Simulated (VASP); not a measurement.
# Ag (Fm-3m) in VASP: notebook

The runs below take Ag through single point, relaxation of the atoms, with r2SCAN.

Everything below comes from runs of VASP 6.6.1. Logs are shortened: lines on timing, memory, paths and dates and some standing lists are left out, and cuts for length are marked.

**1. The cell of the first run**

The structure is cubic, space group Fm-3m (No. 225). The conventional cell has a = 4.415 Å, b = 4.415 Å, c = 4.415 Å, α = 90.00°, β = 90.00°, γ = 90.00°. Within 4.1 Å of Ag (site symmetry m-3m) lie 12 Ag at 3.12 Å.

**2. Single point, r2SCAN**

File POSCAR:

```
Ag
1.0
    0.0000000000      2.2073130000      2.2073130000
    2.2073130000      0.0000000000      2.2073130000
    2.2073130000      2.2073130000      0.0000000000
Ag
1
Direct
    0.0000000000      0.0000000000      0.0000000000
```

File INCAR.step1:

```
PREC = Accurate
ENCUT = 550
ISMEAR = 1
SIGMA = 0.0127
LREAL = F
LASPH = T
NELM = 120
NBANDS = 12
GGA = PE
ALGO = Normal
EDIFF = 1E-5
LWAVE = T
LCHARG = F
GGA_COMPAT = F
```

File INCAR.step2:

```
PREC = Accurate
ENCUT = 550
EDIFF = 1E-6
ISMEAR = 1
SIGMA = 0.0127
LREAL = F
LASPH = T
NELM = 120
ALGO = Normal
ISIF = 2
LWAVE = F
LCHARG = F
METAGGA = R2SCAN
LMIXTAU = T
NBANDS = 12
ISTART = 1
GGA_COMPAT = F
```

File KPOINTS:

```
regular mesh
0
Gamma
  10 10 10
```

Potentials or basis: VASP PAW PBE potentials, release 64 (Ag).

The run is started by

```
$ cat potpaw_PBE.64/Ag/POTCAR > POTCAR
$ cp INCAR.step1 INCAR
$ mpirun -np 1 vasp_std > vasp.out
$ cp INCAR.step2 INCAR
$ mpirun -np 1 vasp_std > vasp.out
```

OUTCAR:

```text
PREC = Accurate
   ENCUT = 550
   EDIFF = 1E-6
   ISMEAR = 1
   LREAL = F
   LASPH = T
   NELM = 120
   ISIF = 2
   METAGGA = R2SCAN
   ISTART = 1

 ion  position               nearest neighbor table
   1  0.000  0.000  0.000-

  LATTYP: Found a face centered cubic cell.
 ALAT       =     4.4146260000

  Lattice vectors:

 A1 = (   0.0000000000,   2.2073130000,   2.2073130000)
 A2 = (   2.2073130000,   0.0000000000,   2.2073130000)
 A3 = (   2.2073130000,   2.2073130000,   0.0000000000)

Analysis of symmetry for initial positions (statically):
=====================================================================
 Subroutine PRICEL returns:
 Original cell was already a primitive cell.

 Routine SETGRP: Setting up the symmetry group for a
 face centered cubic supercell.

 Subroutine GETGRP returns: Found 48 space group operations
 (whereof 48 operations were pure point group operations)
 out of a pool of 48 trial point group operations.

The static configuration has the point symmetry O_h .

Analysis of symmetry for dynamics (positions and initial velocities):
=====================================================================
 Subroutine PRICEL returns:
 Original cell was already a primitive cell.

 Routine SETGRP: Setting up the symmetry group for a
 face centered cubic supercell.

 Subroutine GETGRP returns: Found 48 space group operations
 (whereof 48 operations were pure point group operations)
 out of a pool of 48 trial point group operations.

The dynamic configuration has the point symmetry O_h .

 Subroutine INISYM returns: Found 48 space group operations
 (whereof 48 operations are pure point group operations),
 and found     1 'primitive' translations

----------------------------------------------------------------------------------------

                                     Primitive cell

  volume of cell :      21.5091

  direct lattice vectors                    reciprocal lattice vectors
     0.000000000  2.207313000  2.207313000    -0.226519755  0.226519755  0.226519755
     2.207313000  0.000000000  2.207313000     0.226519755 -0.226519755  0.226519755
     2.207313000  2.207313000  0.000000000     0.226519755  0.226519755 -0.226519755

  length of vectors
     3.121611981  3.121611981  3.121611981     0.392343725  0.392343725  0.392343725

  position of ions in fractional coordinates (direct lattice)
     0.000000000  0.000000000  0.000000000

  ion indices of the primitive-cell ions
   primitive index   ion index
                 1           1

----------------------------------------------------------------------------------------

 KPOINTS: regular mesh

Automatic generation of k-mesh.
 Grid dimensions read from file:
 generate k-points for:   10   10   10

 Generating k-lattice:

  Cartesian coordinates                     Fractional coordinates (reciprocal lattice)
    -0.022651976  0.022651976  0.022651976     0.100000000  0.000000000  0.000000000
     0.022651976 -0.022651976  0.022651976     0.000000000  0.100000000  0.000000000
     0.022651976  0.022651976 -0.022651976     0.000000000  0.000000000  0.100000000

  Length of vectors
     0.039234372  0.039234372  0.039234372

  Shift w.r.t. Gamma in fractional coordinates (k-lattice)
     0.000000000  0.000000000  0.000000000

 Subroutine IBZKPT returns following result:
 ===========================================

 Found     47 irreducible k-points:

 Following reciprocal coordinates:
            Coordinates               Weight
  0.000000  0.000000  0.000000      1.000000
  0.100000  0.000000  0.000000      8.000000
  0.200000  0.000000  0.000000      8.000000
  0.300000  0.000000  0.000000      8.000000
  0.400000  0.000000  0.000000      8.000000
  0.500000  0.000000  0.000000      4.000000
[... 16 lines left out ...]
  0.300000  0.300000  0.000000      6.000000
  0.400000  0.300000  0.000000     24.000000
 [... further k-points ...]
   k-points           NKPTS =     47   k-points in BZ     NKDIM =     47   number of bands    NBANDS=     12
   number of dos      NEDOS =    301   number of ions     NIONS =      1
   total plane-waves  NPLWV =  13824
   dimension x,y,z NGX =    24 NGY =   24 NGZ =   24
   dimension x,y,z NGXF=    48 NGYF=   48 NGZF=   48
   ions per type =               1
   NGX,Y,Z   is equivalent  to a cutoff of  12.78, 12.78, 12.78 a.u.
   NGXF,Y,Z  is equivalent  to a cutoff of  25.56, 25.56, 25.56 a.u.
 SYSTEM =  unknown system
   PREC   = accura    normal or accurate (medium, high low for compatibility)
   ISTART =      1    job   : 0-new  1-cont  2-samecut
   ICHARG =      0    charge: 1-file 2-atom 10-const
   ISPIN  =      1    spin polarized calculation?
   LNONCOLLINEAR =      F non collinear calculations
   LSORBIT =      F    spin-orbit coupling
   LASPH  =      T    aspherical Exc in radial PAW
   ENCUT  =  550.0 eV  40.42 Ry    6.36 a.u.   5.97  5.97  5.97*2*pi/ulx,y,z
   NELM   =    120;   NELMIN=  2; NELMDL=  0     # of ELM steps
   EDIFF  = 0.1E-05   stopping-criterion for ELM
   LREAL  =      F    real-space projection
   EDIFFG = 0.1E-04   stopping-criterion for IOM
   NSW    =      0    number of steps for IOM
   IBRION =     -1    ionic relax: 0-MD 1-quasi-New 2-CG
   NFREE  =      0    steps in history (QN), initial steepest desc. (CG)
   ISIF   =      2    stress and relaxation
   ISYM   =      2    0-nonsym 1-usesym 2-fastsym
   POTIM  = 0.5000    time-step for ionic-motion
   TEBEG  =    0.0;   TEEND  =   0.0 temperature during run
   PSTRESS=    0.0 pullay stress
   NELECT =      11.0000    total number of electrons
   NUPDOWN=      -1.0000    fix difference up-down
   EMIN   =  10.00;   EMAX   =-10.00  energy-range for DOS
   EFERMI =   0.00;   METHOD = LEGACY
   ISMEAR =     1;   SIGMA  =   0.01  broadening in eV -4-tet -1-fermi 0-gaus
   EFERMI_NEDOS =   21; number of points for ismear=-14 and -15
   IALGO  =     38    algorithm
   IMIX   =      4    mixing-type and parameters
     AMIX     =   0.40;   BMIX     =  1.00
     AMIX_MAG =   1.60;   BMIX_MAG =  1.00
  volume/ion in A,a.u.               =      21.51       145.15
  Fermi-wavevector in a.u.,A,eV,Ry     =   1.309177  2.473986 23.319641  1.713945
  Thomas-Fermi vector in A             =   2.439794
   LORBIT       =      0    0 simple, 1 ext, 2 COOP (PROOUT), +10 PAW based schemes
   METAGGA = R2SCAN    functional components
   LHFCALC =     F    Hartree Fock is set to
   AEXX    =    0.0000 exact exchange contribution
   IVDW    =     0    specifies the selected vdW correction
   LEPSILON=     F    determine dielectric tensor
   LRPA    =     F    only Hartree local field effects (RPA)
 non-spin polarized calculation
 Methfessel and Paxton  Order N= 1 SIGMA  =   0.01
  energy-cutoff  :      550.00
  volume of cell :       21.51
 maximum number of plane-waves:       640
   NGX = 11   NGY = 11   NGZ = 11

 number of electron      11.0000004 magnetization

 Free energy of the ion-electron system (eV)
  ---------------------------------------------------
  ext. energy  EPLUGINS =         0.00000000
  ---------------------------------------------------
  free energy    TOTEN  =       -21.14629547 eV

  energy without entropy =      -21.14617895  energy(sigma->0) =      -21.14625663

 E-fermi :   5.5630     XC(G=0): -11.4368

 val. band max:        5.5330961153   @ k =   0.4000   0.4000   0.0000
 cond. band min:       5.5673411060   @ k =   0.5000   0.3000   0.1000
 fundamental gap:      0.0342449907
 Fermi energy:         5.5630052165

 k-point     1 :       0.0000    0.0000    0.0000
  band No.  band energies     occupation
      1      -0.7388      2.00000
      2       1.1869      2.00000
      3       1.1869      2.00000
      4       1.1869      2.00000
      5       1.8699      2.00000
      6       1.8699      2.00000
      7      21.5165      0.00000
      8      23.7903      0.00000
      9      23.7903      0.00000
     10      23.7903      0.00000
     11      28.1946      0.00000
     12      28.2818      0.00000

 k-point     2 :       0.1000    0.0000    0.0000
  band No.  band energies     occupation
      1      -0.4765      2.00000
      2       1.1521      2.00000
      3       1.2431      2.00000
      4       1.2431      2.00000
      5       1.8540      2.00000
      6       1.8540      2.00000
      7      20.7686      0.00000
      8      22.2090      0.00000
      9      23.6643      0.00000
     10      23.6643      0.00000
     11      27.4416      0.00000
     12      28.2775      0.00000

 k-point     3 :       0.2000    0.0000    0.0000
  band No.  band energies     occupation
      1       0.1255      2.00000
      2       1.2605      2.00000
      3       1.3270      2.00000
      4       1.3270      2.00000
      5       1.8851      2.00000
      6       1.8851      2.00000
      7      17.2815      0.00000
      8      22.0009      0.00000
      9      23.2759      0.00000
     10      23.2759      0.00000
     11      26.6960      0.00000
     12      27.6528      0.00000
[... 286 lines left out ...]
 k-point    23 :       0.3000    0.3000    0.0000
  band No.  band energies     occupation
      1       0.5114      2.00000
      2       0.5312      2.00000
      3       2.0022      2.00000
      4       2.0022      2.00000
      5       2.2005      2.00000
      6       3.1158      2.00000
      7      17.6516      0.00000
      8      17.6516      0.00000
      9      17.7809      0.00000
     10      20.8436      0.00000
     11      20.8526      0.00000
     12      32.6327      0.00000

 k-point    24 :       0.4000    0.3000    0.0000
  band No.  band energies     occupation
      1       0.4039      2.00000
      2       0.5024      2.00000
      3       2.0032      2.00000
      4       2.0393      2.00000
      5       2.3796      2.00000
      6       4.5768      2.00000
      7      14.9453      0.00000
      8      15.8689      0.00000
      9      16.9954      0.00000
     10      20.7324      0.00000
     11      22.5815      0.00000
     12      32.3997      0.00000

 [... further k-points ...]

------------------------ aborting loop because EDIFF is reached ----------------------------------------

  FORCE on cell =-STRESS in cart. coord.  units (eV):
  Direction    XX          YY          ZZ          XY          YZ          ZX
  --------------------------------------------------------------------------------------
  -------------------------------------------------------------------------------------
  Total       -1.6148861     -1.6148861     -1.6148861     -0.0000000      0.0000000      0.0000000
  in kB     -120.2903310   -120.2903310   -120.2903310     -0.0000000      0.0000000      0.0000000
  external PRESSURE =    -120.2903310 kB  Pullay stress =       0.0000000 kB

 VOLUME and BASIS-vectors are now :
 -----------------------------------------------------------------------------
  energy-cutoff  :      550.00
  volume of cell :       21.51
      direct lattice vectors                 reciprocal lattice vectors
     0.000000000  2.207313000  2.207313000    -0.226519755  0.226519755  0.226519755
     2.207313000  0.000000000  2.207313000     0.226519755 -0.226519755  0.226519755
     2.207313000  2.207313000  0.000000000     0.226519755  0.226519755 -0.226519755

 POSITION                                       TOTAL-FORCE (eV/Angst)
 -----------------------------------------------------------------------------------
      0.00000      0.00000      0.00000         0.000000      0.000000      0.000000
 -----------------------------------------------------------------------------------
    total drift:                               -0.000000      0.000000      0.000000

  FREE ENERGIE OF THE ION-ELECTRON SYSTEM (eV)
  ---------------------------------------------------
  free  energy   TOTEN  =       -21.1462954708 eV

  energy  without entropy=      -21.1461789502  energy(sigma->0) =      -21.14625663
```

Wall time 34 s (1 thread of Intel Xeon (Emerald Rapids), shared host); peak memory 0.15 GiB.

Results:

| Property | Result |
| --- | --- |
| Free energy | -21.1463 eV |
| Pressure | -12.0 GPa |
| Band gap on the k mesh | zero (an odd number of electrons rules out a gap without spin polarisation) |

Levels at points of the mesh, in eV from the Fermi level:
| k point | band 4 | band 5 | band 6 | band 7 | band 8 | band 9 |
| --- | --- | --- | --- | --- | --- | --- |
| (0.00, 0.00, 0.00) | -4.38 | -3.69 | -3.69 | 15.95 | 18.23 | 18.23 |
| (0.50, 0.00, 0.00) | -3.15 | -3.15 | 0.31 | 2.60 | 15.17 | 16.13 |
| (0.50, 0.50, 0.00) | -3.01 | -3.01 | 1.98 | 5.35 | 9.94 | 9.94 |

Caveat: the cell stands under tension; the PAW data sets were made with another functional, which shifts forces and pressure a little.

**3. Relaxation of the atoms, r2SCAN**

POSCAR is that of step 2.

File INCAR.step1:

```
SYSTEM = Ag
PREC = Accurate
ENCUT = 500
ISMEAR = 1
SIGMA = 0.0127
LREAL = .FALSE.
LASPH = .TRUE.
NELM = 120
GGA = PE
ALGO = Normal
EDIFF = 1E-5
LWAVE = .TRUE.
LCHARG = .FALSE.
GGA_COMPAT = .FALSE.
IBRION = 2
EDIFFG = -0.01
NELMIN = 4
NSW = 100
```

File INCAR.step2:

```
SYSTEM = Ag
PREC = Accurate
ENCUT = 500
EDIFF = 1E-7
ISMEAR = 1
SIGMA = 0.0127
LREAL = .FALSE.
LASPH = .TRUE.
NELM = 120
ALGO = Normal
ISIF = 2
LWAVE = .FALSE.
LCHARG = .FALSE.
METAGGA = R2SCAN
LMIXTAU = .TRUE.
IBRION = 2
NSW = 100
EDIFFG = -0.01
ISTART = 1
GGA_COMPAT = .FALSE.
NELMIN = 4
```

File KPOINTS:

```
regular mesh
0
G
  10 10 10
  0 0 0
```

Potentials or basis: VASP PAW PBE potentials, release 64 (Ag).

The run is started by

```
$ cat potpaw_PBE.64/Ag/POTCAR > POTCAR
$ cp INCAR.step1 INCAR
$ mpirun -np 1 vasp_std > vasp.out
$ cp INCAR.step2 INCAR
$ mpirun -np 1 vasp_std > vasp.out
```

Wall time 33 s (1 thread of Intel Xeon (Emerald Rapids), shared host); peak memory 0.14 GiB.

Results (log left out):

| Item | Value |
| --- | --- |
| Free energy | -21.1464 eV |
| Pressure after relaxing | -12.0 GPa |
| Band gap on the k mesh | zero (an odd number of electrons rules out a gap without spin polarisation) |

Final structure:
```
Ag
1.0
     0.00000    2.20731    2.20731
     2.20731    0.00000    2.20731
     2.20731    2.20731    0.00000
Ag
1
Cartesian
  0.0000 0.0000 0.0000
```

Levels at points of the mesh, in eV from the Fermi level:
| k point | band 3 | band 4 | band 5 | band 6 | band 7 | band 8 | band 9 |
| --- | --- | --- | --- | --- | --- | --- | --- |
| (0.00, 0.00, 0.00) | -4.38 | -4.38 | -3.69 | -3.69 | 15.95 | 18.23 | 18.23 |
| (0.50, 0.00, 0.00) | -4.39 | -3.15 | -3.15 | 0.31 | 2.60 | 15.17 | 16.13 |
| (0.50, 0.50, 0.00) | -3.18 | -3.01 | -3.01 | 1.98 | 5.35 | 9.94 | 9.94 |

Caveat: the PAW data sets were made with another functional, which shifts forces and pressure a little.

The gap in the log of VASP goes by the Fermi energy; the results here count the filled bands.